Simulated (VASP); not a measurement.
# WS2 (P6_3/mmc) in VASP: notebook

WS2 is run at these levels: PBEsol+D3(BJ); tasks: relaxation of shape and atoms at fixed volume, single point.

Program: VASP 6.6.1. These are calculated values, not measurements. Logs are shortened: lines on timing, memory, paths and dates and some standing lists are left out, and cuts for length are marked.

## (1) The cell of the first run

It takes space group P6_3/mmc (No. 194, hexagonal). Conventional cell: a = 3.083 Å, b = 3.083 Å, c = 11.653 Å, α = 90.00°, β = 90.00°, γ = 120.00°. W (site symmetry -6m2) has 6 S at 2.36 Å and 6 W at 3.08 Å within 3.1 Å. S (site symmetry 3m) has 3 W at 2.36 Å and 10 S at 3.08 to 3.25 Å within 3.3 Å.

## (2) Relaxation of shape and atoms at fixed volume, PBEsol+D3(BJ) (15.99 Å³/atom)

File INCAR:

```
PREC = Accurate
ENCUT = 600
EDIFF = 1E-6
ISMEAR = 0
SIGMA = 0.02
LREAL = False
LASPH = True
NELM = 100
ALGO = Normal
ISIF = 4
LWAVE = False
LCHARG = False
GGA = PS
IVDW = 12
IBRION = 2
NSW = 50
EDIFFG = -0.01
```

File KPOINTS:

```
regular mesh
0
Gamma
  12 12 4
```

File POSCAR:

```
WS2
1.0
    3.0832835614      0.0000000000      0.0000000000
   -1.5416417807      2.6702018912      0.0000000000
    0.0000000000      0.0000000000     11.6529419268
W S
2 4
Direct
    0.3333333333      0.6666666667      0.2500000000
    0.6666666667      0.3333333333      0.7500000000
    0.3333333333      0.6666666667      0.6164486908
    0.6666666667      0.3333333333      0.1164486908
    0.3333333333      0.6666666667      0.8835513092
    0.6666666667      0.3333333333      0.3835513092
```

Potentials or basis: VASP PAW PBE potentials, release 64 (W_sv, S).

Command:

```bash
> cat potpaw_PBE.64/W_sv/POTCAR potpaw_PBE.64/S/POTCAR > POTCAR
> mpirun -np 1 vasp_std > vasp.out
```

OUTCAR:

```text
PREC = Accurate
   ENCUT = 600
   EDIFF = 1E-6
   ISMEAR = 0
   LREAL = False
   LASPH = True
   NELM = 100
   ISIF = 4
   GGA = PS
   IVDW = 12
   IBRION = 2
   NSW = 50
   EDIFFG = -0.01
 IVDW          = 12

 ion  position               nearest neighbor table
   1  0.333  0.667  0.250-   4 2.36   6 2.36   4 2.36   6 2.36   4 2.36   6 2.36
   2  0.667  0.333  0.750-   3 2.36   5 2.36   3 2.36   5 2.36   3 2.36   5 2.36
   3  0.333  0.667  0.616-   2 2.36   2 2.36   2 2.36
   4  0.667  0.333  0.116-   1 2.36   1 2.36   1 2.36
   5  0.333  0.667  0.884-   2 2.36   2 2.36   2 2.36
   6  0.667  0.333  0.384-   1 2.36   1 2.36   1 2.36

  LATTYP: Found a hexagonal cell.
 ALAT       =     3.0832835614
 C/A-ratio  =     3.7793935247

  Lattice vectors:

 A1 = (   3.0832835614,   0.0000000000,   0.0000000000)
 A2 = (  -1.5416417807,   2.6702018912,   0.0000000000)
 A3 = (   0.0000000000,   0.0000000000,  11.6529419268)

Analysis of symmetry for initial positions (statically):
=====================================================================
 Subroutine PRICEL returns:
 Original cell was already a primitive cell.

 Routine SETGRP: Setting up the symmetry group for a
 hexagonal supercell.

 Subroutine GETGRP returns: Found 24 space group operations
 (whereof 12 operations were pure point group operations)
 out of a pool of 24 trial point group operations.

The static configuration has the point symmetry D_3d.
 The point group associated with its full space group is D_6h.

Analysis of symmetry for dynamics (positions and initial velocities):
=====================================================================
 Subroutine PRICEL returns:
 Original cell was already a primitive cell.

 Routine SETGRP: Setting up the symmetry group for a
 hexagonal supercell.

 Subroutine GETGRP returns: Found 24 space group operations
 (whereof 12 operations were pure point group operations)
 out of a pool of 24 trial point group operations.

The dynamic configuration has the point symmetry D_3d.
 The point group associated with its full space group is D_6h.

 Subroutine INISYM returns: Found 24 space group operations
 (whereof 12 operations are pure point group operations),
 and found     1 'primitive' translations

----------------------------------------------------------------------------------------

                                     Primitive cell

  volume of cell :      95.9385

  direct lattice vectors                    reciprocal lattice vectors
     3.083283561  0.000000000  0.000000000     0.324329560  0.187251759  0.000000000
    -1.541641781  2.670201891  0.000000000     0.000000000  0.374503517  0.000000000
     0.000000000  0.000000000 11.652941927     0.000000000  0.000000000  0.085815239

  length of vectors
     3.083283561  3.083283561 11.652941927     0.374503517  0.374503517  0.085815239

  position of ions in fractional coordinates (direct lattice)
     0.333333333  0.666666667  0.250000000
     0.666666667  0.333333333  0.750000000
     0.333333333  0.666666667  0.616448691
     0.666666667  0.333333333  0.116448691
     0.333333333  0.666666667  0.883551309
     0.666666667  0.333333333  0.383551309

  ion indices of the primitive-cell ions
   primitive index   ion index
                 1           1
                 2           2
                 3           3
                 4           4
                 5           5
                 6           6

----------------------------------------------------------------------------------------

 KPOINTS: regular mesh

Automatic generation of k-mesh.
 Grid dimensions read from file:
 generate k-points for:   12   12    4

 Generating k-lattice:

  Cartesian coordinates                     Fractional coordinates (reciprocal lattice)
     0.027027463  0.015604313  0.000000000     0.083333333  0.000000000  0.000000000
     0.000000000  0.031208626  0.000000000     0.000000000  0.083333333  0.000000000
     0.000000000  0.000000000  0.021453810     0.000000000  0.000000000  0.250000000

  Length of vectors
     0.031208626  0.031208626  0.021453810

  Shift w.r.t. Gamma in fractional coordinates (k-lattice)
     0.000000000  0.000000000  0.000000000

 Subroutine IBZKPT returns following result:
 ===========================================

 Found     57 irreducible k-points:

 Following reciprocal coordinates:
            Coordinates               Weight
  0.000000  0.000000  0.000000      1.000000
  0.083333 -0.000000  0.000000      6.000000
  0.166667 -0.000000  0.000000      6.000000
  0.250000 -0.000000  0.000000      6.000000
  0.333333  0.000000  0.000000      6.000000
  0.416667 -0.000000  0.000000      6.000000
[... 16 lines left out ...]
  0.250000 -0.000000  0.250000     12.000000
  0.333333  0.000000  0.250000     12.000000
 [... further k-points ...]
   k-points           NKPTS =     57   k-points in BZ     NKDIM =     57   number of bands    NBANDS=     31
   number of dos      NEDOS =    301   number of ions     NIONS =      6
   total plane-waves  NPLWV =  75264
   dimension x,y,z NGX =    28 NGY =   28 NGZ =   96
   dimension x,y,z NGXF=    56 NGYF=   56 NGZF=  192
   ions per type =               2   4
   NGX,Y,Z   is equivalent  to a cutoff of  15.10, 15.10, 13.70 a.u.
   NGXF,Y,Z  is equivalent  to a cutoff of  30.19, 30.19, 27.39 a.u.
 SYSTEM =  unknown system
   PREC   = accura    normal or accurate (medium, high low for compatibility)
   ISTART =      0    job   : 0-new  1-cont  2-samecut
   ICHARG =      2    charge: 1-file 2-atom 10-const
   ISPIN  =      1    spin polarized calculation?
   LNONCOLLINEAR =      F non collinear calculations
   LSORBIT =      F    spin-orbit coupling
   LASPH  =      T    aspherical Exc in radial PAW
   ENCUT  =  600.0 eV  44.10 Ry    6.64 a.u.   6.16  6.16 23.27*2*pi/ulx,y,z
   NELM   =    100;   NELMIN=  2; NELMDL= -5     # of ELM steps
   EDIFF  = 0.1E-05   stopping-criterion for ELM
   LREAL  =      F    real-space projection
   EDIFFG = -.1E-01   stopping-criterion for IOM
   NSW    =     50    number of steps for IOM
   IBRION =      2    ionic relax: 0-MD 1-quasi-New 2-CG
   NFREE  =      1    steps in history (QN), initial steepest desc. (CG)
   ISIF   =      4    stress and relaxation
   ISYM   =      2    0-nonsym 1-usesym 2-fastsym
   POTIM  = 0.5000    time-step for ionic-motion
   TEBEG  =    0.0;   TEEND  =   0.0 temperature during run
   PSTRESS=    0.0 pullay stress
   NELECT =      52.0000    total number of electrons
   NUPDOWN=      -1.0000    fix difference up-down
   EMIN   =  10.00;   EMAX   =-10.00  energy-range for DOS
   EFERMI =   0.00;   METHOD = LEGACY
   ISMEAR =     0;   SIGMA  =   0.02  broadening in eV -4-tet -1-fermi 0-gaus
   EFERMI_NEDOS =   21; number of points for ismear=-14 and -15
   IALGO  =     38    algorithm
   IMIX   =      4    mixing-type and parameters
     AMIX     =   0.40;   BMIX     =  1.00
     AMIX_MAG =   1.60;   BMIX_MAG =  1.00
  volume/ion in A,a.u.               =      15.99       107.90
  Fermi-wavevector in a.u.,A,eV,Ry     =   1.334786  2.522379 24.240861  1.781653
  Thomas-Fermi vector in A             =   2.463540
   LORBIT       =      0    0 simple, 1 ext, 2 COOP (PROOUT), +10 PAW based schemes
   GGA     = PS    functional components
   LHFCALC =     F    Hartree Fock is set to
   AEXX    =    0.0000 exact exchange contribution
   IVDW    =    12    specifies the selected vdW correction
   LEPSILON=     F    determine dielectric tensor
   LRPA    =     F    only Hartree local field effects (RPA)
 conjugate gradient relaxation of ions
 non-spin polarized calculation
 Gauss-broadening in eV      SIGMA  =   0.02
  energy-cutoff  :      600.00
  volume of cell :       95.94
 maximum number of plane-waves:      3228
 NGX is ok and might be reduce to    28
   NGX = 13   NGY = 13   NGZ = 47

--------------------------------------- Ionic step        1  -------------------------------------------

 number of electron      52.0000003 magnetization

 Free energy of the ion-electron system (eV)
  ---------------------------------------------------
  ext. energy  EPLUGINS =         0.00000000
  ---------------------------------------------------
  free energy    TOTEN  =       -50.31037960 eV

  energy without entropy =      -50.31037960  energy(sigma->0) =      -50.31037960

------------------------ aborting loop because EDIFF is reached ----------------------------------------

 Edisp (eV)   -2.57682

 E8    (eV) :    -1.6724

  FORCE on cell =-STRESS in cart. coord.  units (eV):
  Direction    XX          YY          ZZ          XY          YZ          ZX
  --------------------------------------------------------------------------------------
  -------------------------------------------------------------------------------------
  Total       3.65563     3.65563     4.15166     0.00000     0.00000     0.00000
  in kB      61.04918    61.04918    69.33294     0.00000     0.00000     0.00000
  external pressure =       63.81 kB  Pullay stress =        0.00 kB
[... 157 lines left out ...]
  energy  without entropy=      -52.9220847001  energy(sigma->0) =      -52.92208470

--------------------------------------- Ionic step        5  -------------------------------------------

 number of electron      51.9999999 magnetization

 Free energy of the ion-electron system (eV)
  ---------------------------------------------------
  ext. energy  EPLUGINS =         0.00000000
  ---------------------------------------------------
  free energy    TOTEN  =       -50.34317606 eV

  energy without entropy =      -50.34317606  energy(sigma->0) =      -50.34317606

 E-fermi :   9.2592     XC(G=0): -11.7743

 val. band max:        8.9529349591   @ k =   0.0000   0.0000   0.0000
 cond. band min:       9.5004556536   @ k =   0.1667   0.1667   0.0000
 fundamental gap:      0.5475206945
 Fermi energy:         9.2591514793

 k-point     1 :       0.0000    0.0000    0.0000
  band No.  band energies     occupation
      1     -65.7317      2.00000
      2     -65.7316      2.00000
      3     -30.0561      2.00000
      4     -30.0559      2.00000
      5     -29.8058      2.00000
      6     -29.8058      2.00000
[... 805 lines left out ...]
     30      11.1239      0.00000
     31      11.8246      0.00000

 [... further k-points ...]

------------------------ aborting loop because EDIFF is reached ----------------------------------------

 Edisp (eV)   -2.57963

 E8    (eV) :    -1.6748

  FORCE on cell =-STRESS in cart. coord.  units (eV):
  Direction    XX          YY          ZZ          XY          YZ          ZX
  --------------------------------------------------------------------------------------
  -------------------------------------------------------------------------------------
  Total       1.55521     1.55521     1.58686     0.00000     0.00000     0.00000
  in kB      25.97215    25.97215    26.50056     0.00000     0.00000     0.00000
  external pressure =       26.15 kB  Pullay stress =        0.00 kB
[... 21 lines left out ...]
  FREE ENERGIE OF THE ION-ELECTRON SYSTEM (eV)
  ---------------------------------------------------
  free  energy   TOTEN  =       -52.9228038598 eV

  energy  without entropy=      -52.9228038598  energy(sigma->0) =      -52.92280386

 reached required accuracy - stopping structural energy minimisation
```

It took 7 min on 1 thread of AMD EPYC 9R45 (Zen 5), shared host; peak memory 0.34 GiB.

Results:

```yaml
Free_energy: -52.9228 eV
Energy_gained_by_relaxing: 5.9 meV/atom
Ionic_steps: 5
Pressure_after_relaxing: 2.6 GPa
Largest_force_after_relaxing: 0.005 eV/Å
Band_gap_on_the_k_mesh: 0.55 eV (least direct gap 1.97 eV)
Dispersion_energy_per_atom: -0.430 eV
```

Forces in eV/Å, atoms in the order of the input:
```
W    0.000  0.000  0.000
W    0.000  0.000  0.000
S    0.000  0.000 -0.005
S    0.000  0.000 -0.005
S    0.000  0.000  0.005
S    0.000  0.000  0.005
```

Step by step:
| step | energy change (eV) | largest force (eV/Å) | pressure (GPa) | volume (Å³) |
| --- | --- | --- | --- | --- |
| 1 | 0.0000 | 0.5927 | 6.38 | 95.94 |
| 2 | -0.0248 | 0.1130 | 2.73 | 95.94 |
| 3 | -0.0268 | 0.0360 | 3.49 | 95.94 |
| 4 | -0.0349 | 0.0145 | 2.87 | 95.94 |
| 5 | -0.0356 | 0.0045 | 2.61 | 95.94 |

Final structure:
```
CELL_PARAMETERS angstrom
3.09631 0.00000 0.00000
-1.54816 2.68149 0.00000
0.00000 0.00000 11.55506
ATOMIC_POSITIONS crystal
W 0.33333 0.66667 0.25000
W 0.66667 0.33333 0.75000
S 0.33333 0.66667 0.61370
S 0.66667 0.33333 0.11370
S 0.33333 0.66667 0.88630
S 0.66667 0.33333 0.38630
```

Caveat: the PAW data sets were made with another functional, which shifts forces and pressure a little; spin-orbit coupling is left out, which moves the levels of the heavy elements.

## (3) Single point, PBEsol+D3(BJ) (14.51 Å³/atom)

This run uses another cell than the first one, of 14.51 Å³/atom.

File INCAR:

```
  PREC = Accurate
  ENCUT = 520
  EDIFF = 1E-6
  ISMEAR = 0
  SIGMA = 0.02
  LREAL = F
  LASPH = T
  NELM = 100
  ALGO = Normal
  ISIF = 2
  LWAVE = F
  LCHARG = F
  GGA = PS
  IVDW = 12
  NBANDS = 35
```

KPOINTS is that of step 2.

File POSCAR:

```
WS2
1.0
    3.0191502439      0.0000000000      0.0000000000
   -1.5095751219      2.6146608090      0.0000000000
    0.0000000000      0.0000000000     11.0256449641
W S
2 4
Direct
    0.3333333333      0.6666666667      0.2500000000
    0.6666666667      0.3333333333      0.7500000000
    0.3333333333      0.6666666667      0.6063884563
    0.6666666667      0.3333333333      0.1063884563
    0.3333333333      0.6666666667      0.8936115437
    0.6666666667      0.3333333333      0.3936115437
```

Potentials or basis: VASP PAW PBE potentials, release 64 (W_sv, S).

Command:

```bash
> cat potpaw_PBE.64/W_sv/POTCAR potpaw_PBE.64/S/POTCAR > POTCAR
> mpirun -np 1 vasp_std > vasp.out
```

Wall time 1.8 min (1 thread of Intel Xeon Platinum 8488C (Sapphire Rapids), shared host); peak memory 0.3 GiB.

Results (log left out):

```
Free energy                : -52.4610 eV
Pressure                   : 15.3 GPa
Largest force              : 0.013 eV/Å
Band gap on the k mesh     : 0.11 eV (least direct gap 1.32 eV)
Dispersion energy per atom : -0.476 eV
```

Forces on the atoms (eV/Å):
```
W    0.000  0.000  0.000
W    0.000  0.000  0.000
S    0.000  0.000 -0.013
S    0.000  0.000 -0.013
S    0.000  0.000  0.013
S    0.000  0.000  0.013
```

Stress tensor (GPa, compression positive):
```
15.28  0.00  0.00
 0.00 15.28  0.00
 0.00  0.00 15.38
```

Levels at points of the mesh, in eV from the valence-band top:
```tsv
k point	band 22	band 23	band 24	band 25	band 26	band 27	band 28	band 29	band 30	band 31
(0.00, 0.00, 0.00)	-2.35	-2.35	-2.32	-0.82	0.00	1.81	1.81	2.12	2.12	2.15
(0.50, 0.00, 0.00)	-3.31	-2.60	-2.57	-2.08	-1.72	2.07	2.47	2.60	2.79	3.08
(0.00, 0.00, 0.50)	-2.48	-2.48	-2.48	-0.23	-0.23	1.98	1.98	1.98	1.98	2.35
(0.50, 0.00, 0.50)	-3.79	-2.25	-2.25	-2.16	-2.16	2.50	2.50	2.68	2.68	3.26
```

Caveat: the cell stands under pressure; the PAW data sets were made with another functional, which shifts forces and pressure a little; spin-orbit coupling is left out, which moves the levels of the heavy elements. A k mesh can miss the band edges.

(Part 1 of 2 ends here.)
